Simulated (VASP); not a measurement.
# Zn3Se4 (P1) in VASP: further runs

Runs on Zn3Se4. Level: PBE. Tasks: single point.

Program: VASP 6.6.1. These are calculated values, not measurements. Logs are shortened: lines on timing, memory, paths and dates and some standing lists are left out, and cuts for length are marked.

### 1 The cell of the first run

The typed cell holds 7 atoms: a = 8.107 Å, b = 8.107 Å, c = 4.054 Å, α = 60.00°, β = 60.00°, γ = 60.00°.

### 2 Single point, PBE (atoms taken out)

Contents of INCAR:

```
SYSTEM = Zn3Se4
PREC = Accurate
ENCUT = 400
EDIFF = 1E-6
ISMEAR = 0
SIGMA = 0.05
LREAL = .FALSE.
LASPH = .TRUE.
NELM = 120
ALGO = Normal
ISIF = 2
LWAVE = .FALSE.
LCHARG = .FALSE.
GGA = PE
NBANDS = 39
GGA_COMPAT = .FALSE.
```

Contents of KPOINTS:

```
Automatic mesh
0
G
  4 4 4
  0 0 0
```

Contents of POSCAR:

```
Zn3Se4
1.0
    0.0000000000      5.7328569532      5.7328569532
    5.7328569532      0.0000000000      5.7328569532
    2.8664284766      2.8664284766      0.0000000000
Se Zn
4 3
Direct
    0.3235691236      0.3760134812      0.7834810875
    0.4163868939      0.8730065203      0.7423909291
    0.8267648292      0.3482676293      0.6854755024
    0.8879414822      1.0171937914      0.7355025661
    0.0544321972      0.2401551288      0.0276284584
    0.5415653182      0.0065716798     -0.0227263651
    0.4493400971      0.5137917314      0.0482483694
```

Potentials or basis: VASP PAW PBE potentials, release 64 (Se, Zn).

The run is started by

```
> cat potpaw_PBE.64/Se/POTCAR potpaw_PBE.64/Zn/POTCAR > POTCAR
> mpirun -np 1 vasp_std > vasp.out
```

OUTCAR:

```text
SYSTEM = Zn3Se4
   PREC = Accurate
   ENCUT = 400
   EDIFF = 1E-6
   ISMEAR = 0
   LREAL = .FALSE.
   LASPH = .TRUE.
   NELM = 120
   ISIF = 2
   GGA = PE

 ion  position               nearest neighbor table
   1  0.324  0.376  0.783-   7 2.44   5 2.47   6 2.54   7 2.62
   2  0.416  0.873  0.742-   7 2.46   6 2.49   6 2.53
   3  0.827  0.348  0.685-   4 2.39   5 2.41   7 2.59   5 2.66
   4  0.888  0.017  0.736-   3 2.39   6 2.50   5 2.59
   5  0.054  0.240  0.028-   3 2.41   1 2.47   4 2.59   3 2.66
   6  0.542  0.007  0.977-   2 2.49   4 2.50   2 2.53   1 2.54
   7  0.449  0.514  0.048-   1 2.44   2 2.46   3 2.59   1 2.62

  LATTYP: Found a base centered orthorhombic cell.
 ALAT       =     8.1074840544
 B/A-ratio  =     1.4142135624
 C/A-ratio  =     0.5000000000

  Lattice vectors:

 A1 = (  -2.8664284766,   2.8664284766,  -5.7328569532)
 A2 = (  -2.8664284766,   2.8664284766,   5.7328569532)
 A3 = (   2.8664284766,   2.8664284766,   0.0000000000)

Analysis of symmetry for initial positions (statically):
=====================================================================
 Subroutine PRICEL returns:
 Original cell was already a primitive cell.

 Routine SETGRP: Setting up the symmetry group for a
 base centered orthorhombic supercell.

 Subroutine GETGRP returns: Found  1 space group operations
 (whereof  1 operations were pure point group operations)
 out of a pool of  8 trial point group operations.

The static configuration has the point symmetry C_1 .

Analysis of symmetry for dynamics (positions and initial velocities):
=====================================================================
 Subroutine PRICEL returns:
 Original cell was already a primitive cell.

 Routine SETGRP: Setting up the symmetry group for a
 base centered orthorhombic supercell.

 Subroutine GETGRP returns: Found  1 space group operations
 (whereof  1 operations were pure point group operations)
 out of a pool of  8 trial point group operations.

The dynamic configuration has the point symmetry C_1 .

 Subroutine INISYM returns: Found  1 space group operations
 (whereof  1 operations are pure point group operations),
 and found     1 'primitive' translations

----------------------------------------------------------------------------------------

                                     Primitive cell

  volume of cell :     188.4141

  direct lattice vectors                    reciprocal lattice vectors
     0.000000000  5.732856953  5.732856953    -0.087216549  0.087216549  0.087216549
     5.732856953  0.000000000  5.732856953     0.087216549 -0.087216549  0.087216549
     2.866428477  2.866428477  0.000000000     0.174433098  0.174433098 -0.174433098

  length of vectors
     8.107484054  8.107484054  4.053742027     0.151063494  0.151063494  0.302126989

  position of ions in fractional coordinates (direct lattice)
     0.323569124  0.376013481  0.783481088
     0.416386894  0.873006520  0.742390929
     0.826764829  0.348267629  0.685475502
     0.887941482  0.017193791  0.735502566
     0.054432197  0.240155129  0.027628458
     0.541565318  0.006571680  0.977273635
     0.449340097  0.513791731  0.048248369

  ion indices of the primitive-cell ions
   primitive index   ion index
                 1           1
                 2           2
                 3           3
                 4           4
                 5           5
                 6           6
                 7           7

----------------------------------------------------------------------------------------

 KPOINTS: Automatic mesh

Automatic generation of k-mesh.
 Grid dimensions read from file:
 generate k-points for:    4    4    4

 Generating k-lattice:

  Cartesian coordinates                     Fractional coordinates (reciprocal lattice)
    -0.021804137  0.021804137  0.021804137     0.250000000  0.000000000  0.000000000
     0.021804137 -0.021804137  0.021804137     0.000000000  0.250000000  0.000000000
     0.043608275  0.043608275 -0.043608275     0.000000000  0.000000000  0.250000000

  Length of vectors
     0.037765874  0.037765874  0.075531747

  Shift w.r.t. Gamma in fractional coordinates (k-lattice)
     0.000000000  0.000000000  0.000000000

 Subroutine IBZKPT returns following result:
 ===========================================

 Found     36 irreducible k-points:

 Following reciprocal coordinates:
            Coordinates               Weight
  0.000000  0.000000  0.000000      1.000000
  0.250000  0.000000  0.000000      2.000000
  0.000000 -0.250000  0.000000      2.000000
  0.500000  0.000000  0.000000      1.000000
  0.000000  0.500000  0.000000      1.000000
  0.250000  0.250000  0.000000      2.000000
[... 16 lines left out ...]
  0.250000  0.250000  0.250000      2.000000
 -0.250000  0.250000  0.250000      2.000000
 [... further k-points ...]
   k-points           NKPTS =     36   k-points in BZ     NKDIM =     36   number of bands    NBANDS=     39
   number of dos      NEDOS =    301   number of ions     NIONS =      7
   total plane-waves  NPLWV =  81648
   dimension x,y,z NGX =    54 NGY =   54 NGZ =   28
   dimension x,y,z NGXF=   108 NGYF=  108 NGZF=   56
   ions per type =               4   3
   NGX,Y,Z   is equivalent  to a cutoff of  11.07, 11.07, 11.48 a.u.
   NGXF,Y,Z  is equivalent  to a cutoff of  22.15, 22.15, 22.97 a.u.
 SYSTEM =  Zn3Se4
   PREC   = accura    normal or accurate (medium, high low for compatibility)
   ISTART =      0    job   : 0-new  1-cont  2-samecut
   ICHARG =      2    charge: 1-file 2-atom 10-const
   ISPIN  =      1    spin polarized calculation?
   LNONCOLLINEAR =      F non collinear calculations
   LSORBIT =      F    spin-orbit coupling
   LASPH  =      T    aspherical Exc in radial PAW
   ENCUT  =  400.0 eV  29.40 Ry    5.42 a.u.  13.22 13.22  6.61*2*pi/ulx,y,z
   NELM   =    120;   NELMIN=  2; NELMDL= -5     # of ELM steps
   EDIFF  = 0.1E-05   stopping-criterion for ELM
   LREAL  =      F    real-space projection
   EDIFFG = 0.1E-04   stopping-criterion for IOM
   NSW    =      0    number of steps for IOM
   IBRION =     -1    ionic relax: 0-MD 1-quasi-New 2-CG
   NFREE  =      0    steps in history (QN), initial steepest desc. (CG)
   ISIF   =      2    stress and relaxation
   ISYM   =      2    0-nonsym 1-usesym 2-fastsym
   POTIM  = 0.5000    time-step for ionic-motion
   TEBEG  =    0.0;   TEEND  =   0.0 temperature during run
   PSTRESS=    0.0 pullay stress
   NELECT =      60.0000    total number of electrons
   NUPDOWN=      -1.0000    fix difference up-down
   EMIN   =  10.00;   EMAX   =-10.00  energy-range for DOS
   EFERMI =   0.00;   METHOD = LEGACY
   ISMEAR =     0;   SIGMA  =   0.05  broadening in eV -4-tet -1-fermi 0-gaus
   EFERMI_NEDOS =   21; number of points for ismear=-14 and -15
   IALGO  =     38    algorithm
   IMIX   =      4    mixing-type and parameters
     AMIX     =   0.40;   BMIX     =  1.00
     AMIX_MAG =   1.60;   BMIX_MAG =  1.00
  volume/ion in A,a.u.               =      26.92       181.64
  Fermi-wavevector in a.u.,A,eV,Ry     =   1.117946  2.112612 17.004604  1.249803
  Thomas-Fermi vector in A             =   2.254573
   LORBIT       =      0    0 simple, 1 ext, 2 COOP (PROOUT), +10 PAW based schemes
   GGA     = PE    functional components
   LHFCALC =     F    Hartree Fock is set to
   AEXX    =    0.0000 exact exchange contribution
   IVDW    =     0    specifies the selected vdW correction
   LEPSILON=     F    determine dielectric tensor
   LRPA    =     F    only Hartree local field effects (RPA)
 non-spin polarized calculation
 Gauss-broadening in eV      SIGMA  =   0.05
  energy-cutoff  :      400.00
  volume of cell :      188.41
 maximum number of plane-waves:      3453
 NGX is ok and might be reduce to    54
   NGX = 27   NGY = 27   NGZ = 13

 number of electron      59.9999990 magnetization

 Free energy of the ion-electron system (eV)
  ---------------------------------------------------
  ext. energy  EPLUGINS =         0.00000000
  ---------------------------------------------------
  free energy    TOTEN  =       -20.24066646 eV

  energy without entropy =      -20.24066646  energy(sigma->0) =      -20.24066646

 E-fermi :   1.0569     XC(G=0):  -8.5095

 val. band max:        0.8409966397   @ k =   0.0000   0.5000   0.0000
 cond. band min:       1.7877977671   @ k =   0.0000   0.0000   0.0000
 fundamental gap:      0.9468011274
 Fermi energy:         1.0569112939

 k-point     1 :       0.0000    0.0000    0.0000
  band No.  band energies     occupation
      1     -13.4104      2.00000
      2     -11.7536      2.00000
      3     -11.0252      2.00000
      4     -10.4813      2.00000
      5      -5.9735      2.00000
      6      -5.9231      2.00000
[... 31 lines left out ...]
     38       6.9326      0.00000
     39       7.2134      0.00000

 k-point     2 :       0.2500    0.0000    0.0000
  band No.  band energies     occupation
      1     -13.3924      2.00000
      2     -11.7897      2.00000
      3     -11.0203      2.00000
      4     -10.4934      2.00000
      5      -5.9583      2.00000
      6      -5.9187      2.00000
[... 31 lines left out ...]
     38       6.9298      0.00000
     39       7.2218      0.00000

 k-point     3 :       0.0000   -0.2500    0.0000
  band No.  band energies     occupation
      1     -13.4016      2.00000
      2     -11.7267      2.00000
      3     -11.1039      2.00000
      4     -10.4603      2.00000
      5      -5.9744      2.00000
      6      -5.9233      2.00000
[... 31 lines left out ...]
     38       7.0200      0.00000
     39       7.1596      0.00000

 k-point     4 :       0.5000    0.0000    0.0000
  band No.  band energies     occupation
      1     -13.3737      2.00000
      2     -11.8264      2.00000
      3     -11.0148      2.00000
      4     -10.5058      2.00000
      5      -5.9406      2.00000
      6      -5.9141      2.00000
[... 31 lines left out ...]
     38       7.0277      0.00000
     39       7.1327      0.00000
[... 754 lines left out ...]
     38       6.7268      0.00000
     39       7.4006      0.00000

 k-point    23 :       0.2500    0.2500    0.2500
  band No.  band energies     occupation
      1     -13.2565      2.00000
      2     -11.6188      2.00000
      3     -10.9323      2.00000
      4     -10.4772      2.00000
      5      -5.9377      2.00000
      6      -5.8456      2.00000
[... 31 lines left out ...]
     38       7.1119      0.00000
     39       7.4129      0.00000

 k-point    24 :      -0.2500    0.2500    0.2500
  band No.  band energies     occupation
      1     -13.2320      2.00000
      2     -11.6612      2.00000
      3     -10.9341      2.00000
      4     -10.4850      2.00000
      5      -5.9199      2.00000
      6      -5.8378      2.00000
[... 31 lines left out ...]
     38       6.9166      0.00000
     39       7.1483      0.00000

 [... further k-points ...]
[... 5 lines left out ...]
  --------------------------------------------------------------------------------------
  -------------------------------------------------------------------------------------
  Total        0.0016704      0.7163435     -3.2703678      0.3323367      0.1113928     -0.8402533
  in kB        0.0142039      6.0914205    -27.8095439      2.8260224      0.9472274     -7.1450866
  external PRESSURE =      -7.2346399 kB  Pullay stress =       0.0000000 kB

 VOLUME and BASIS-vectors are now :
 -----------------------------------------------------------------------------
  energy-cutoff  :      400.00
  volume of cell :      188.41
      direct lattice vectors                 reciprocal lattice vectors
     0.000000000  5.732856953  5.732856953    -0.087216549  0.087216549  0.087216549
     5.732856953  0.000000000  5.732856953     0.087216549 -0.087216549  0.087216549
     2.866428477  2.866428477  0.000000000     0.174433098  0.174433098 -0.174433098

 POSITION                                       TOTAL-FORCE (eV/Angst)
 -----------------------------------------------------------------------------------
      4.40142      4.10077      4.01061         0.104647      0.078188      0.023812
      7.13283      4.51510      7.39191         0.082657     -0.077649      0.183048
      3.96144      6.70459      6.73629         0.399049     -0.387378      0.070505
      2.20684      7.19871      5.18901        -0.416034      0.305238      0.005116
      1.45597      0.39125      1.68883        -0.154033      0.245579     -0.135821
      2.83896      5.90600      3.14239         0.010249      0.015034     -0.144381
      3.08379      2.71430      5.52150        -0.026535     -0.179012     -0.002279
 -----------------------------------------------------------------------------------
    total drift:                               -0.000153     -0.001439     -0.002193

  FREE ENERGIE OF THE ION-ELECTRON SYSTEM (eV)
  ---------------------------------------------------
  free  energy   TOTEN  =       -20.2406664602 eV

  energy  without entropy=      -20.2406664602  energy(sigma->0) =      -20.24066646
```

It took 2 min on 1 thread of AMD EPYC 9R45 (Zen 5), shared host; peak memory 0.32 GiB.

Results:

```
Free energy            : -20.2407 eV
Pressure               : -0.7 GPa
Largest force          : 0.561 eV/Å
Band gap on the k mesh : 0.95 eV
```

Forces in eV/Å, atoms in the order of the input:
```
Se   0.105  0.078  0.024
Se   0.083 -0.078  0.183
Se   0.399 -0.387  0.071
Se  -0.416  0.305  0.005
Zn  -0.154  0.246 -0.136
Zn   0.010  0.015 -0.144
Zn  -0.027 -0.179 -0.002
```

Caveat: the cell differs from its parent crystal (atoms taken out). A k mesh can miss the band edges.

(Continued in part 2 of 2.)
